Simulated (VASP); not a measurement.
A run of VASP 6.6.1 is set up as follows.

Contents of INCAR:

```
PREC = Accurate ; ENCUT = 520
EDIFF = 1E-6 ; ISMEAR = 0
SIGMA = 0.02 ; LREAL = F
LASPH = T ; NELM = 100
ALGO = Normal ; ISIF = 2
LWAVE = F ; LCHARG = T
GGA = PE ; LELF = T
LVHAR = T ; NBANDS = 44
```

KPOINTS

```
Automatic mesh
0
Gamma
  8 8 4
```

Contents of POSCAR:

```
YAl2N3
1.0
    1.6563151330     -8.7377785225      0.0000000000
    1.6563151330      8.7377785225      0.0000000000
    0.0000000000      0.0000000000      5.2687510544
Y Al N
2 4 6
Direct
    0.3818407138      0.6181592862      0.9702046035
    0.6181592862      0.3818407138      0.4702046035
    0.2831784814      0.7168215186      0.4567349135
    0.0540472849      0.9459527151      0.9960825682
    0.7168215186      0.2831784814      0.9567349135
    0.9459527151      0.0540472849      0.4960825682
    0.7455957355      0.2544042645      0.3030340132
    0.9551432572      0.0448567428      0.8559849462
    0.6084745776      0.3915254224      0.9179569967
    0.3915254224      0.6084745776      0.4179569967
    0.2544042645      0.7455957355      0.8030340132
    0.0448567428      0.9551432572      0.3559849462
```

Potentials or basis: VASP PAW PBE potentials, release 64 (Y_sv, Al, N).

Command:

```console
$ cat potpaw_PBE.64/Y_sv/POTCAR potpaw_PBE.64/Al/POTCAR potpaw_PBE.64/N/POTCAR > POTCAR
$ mpirun -np 1 vasp_std > vasp.out
```

(1) Estimate the pressure.

(2) Predict the largest force.

Results:

(1) -0.2 GPa.

(2) 0.013 eV/Å.

Timing: the PBE single point behind this (12 atoms in its input) took 36 min (wall time) on one MPI rank of Intel Xeon 8259CL. The host was shared, so the time is rough.
